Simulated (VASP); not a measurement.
Write the native input for VASP 6.6.1 that does the following.

```
Task                   : single point
Functional             : PBE
Potentials or basis    : VASP PAW PBE potentials, release 64 (V_sv, Mo_sv, S)
Cutoff                 : 520 eV
k mesh                 : 3 × 3 × 3
Occupations            : gaussian, width 0.1 eV
Spin                   : collinear spin, ferromagnetic start
Starting moments       : [2.0, 1.0, 1.0, 1.0, 0.0, 0.0, 0.0, 0.0, 0.0, 0.0, 0.0, 0.0] μB
Dipole correction      : no
Further INCAR settings : ALGO = Normal; EDIFF = 1e-06; NBANDS = 68
```

The structure of VMo3S8 lies in POSCAR:

```
VMo3S8
1.0
    3.1840880039      1.8383340662      7.4167073041
   -3.1840880039      1.8383340662      7.4167073041
    0.0000000000     -3.6766681324      7.4167073041
V Mo S
1 3 8
Direct
    0.5000000000      0.5000000000      0.5000000000
    0.5000000000      0.0000000000      0.0000000000
    0.0000000000      0.5000000000      0.0000000000
    0.0000000000      0.0000000000      0.5000000000
    0.5925717434      0.1058452517      0.5925717434
    0.5925717434      0.5925717434      0.1058452517
    0.1058452517      0.5925717434      0.5925717434
    0.0953057282      0.0953057282      0.0953057282
    0.4074282566      0.8941547483      0.4074282566
    0.4074282566      0.4074282566      0.8941547483
    0.8941547483      0.4074282566      0.4074282566
    0.9046942718      0.9046942718      0.9046942718
```

These files were run (other wordings do the same):

INCAR

```
SYSTEM = VMo3S8
PREC     = Accurate       ! precision mode
ENCUT    = 520            ! plane-wave cutoff, eV
EDIFF    = 1E-6           ! SCF threshold, eV
ISMEAR   = 0              ! smearing method
SIGMA    = 0.1            ! smearing width, eV
LREAL    = .FALSE.        ! projectors in reciprocal space
LASPH    = .TRUE.         ! aspherical terms in the spheres
NELM     = 150            ! most SCF steps
ALGO     = Normal         ! electronic algorithm
ISIF     = 2              ! what is computed and relaxed
LWAVE    = .FALSE.        ! write WAVECAR
LCHARG   = .FALSE.        ! write CHGCAR
ISPIN    = 2              ! spin polarisation
MAGMOM   = 2 1 1 1 0 0 0 0 0 0 0 0 ! initial moments
LORBIT   = 11             ! projections on sites
LMAXMIX  = 4              ! l up to which the mixer works
GGA      = PE             ! functional
NBANDS   = 68             ! bands
```

KPOINTS

```
Automatic mesh
0
G
  3 3 3
  0 0 0
```

Potentials or basis: VASP PAW PBE potentials, release 64 (V_sv, Mo_sv, S).

Run with:

```bash
$ cat potpaw_PBE.64/V_sv/POTCAR potpaw_PBE.64/Mo_sv/POTCAR potpaw_PBE.64/S/POTCAR > POTCAR
$ mpirun -np 1 vasp_std > vasp.out
```

Results of the run:

```json
{
  "Pressure": "-0.3 GPa",
  "Largest force": "0.021 eV/Å",
  "Net moment": "0.00 μB per cell",
  "Valence electrons inside the program's atomic spheres": "V 11.55; Mo 12.39; S 3.68"
}
```

Caveat: the k points lie up to 0.39 Å⁻¹ apart; the moments typed at the start vanished in this run.

Wall time 10 min on 1 thread of Intel Xeon 8481C, with other jobs on the host, peak memory 0.85 GiB.
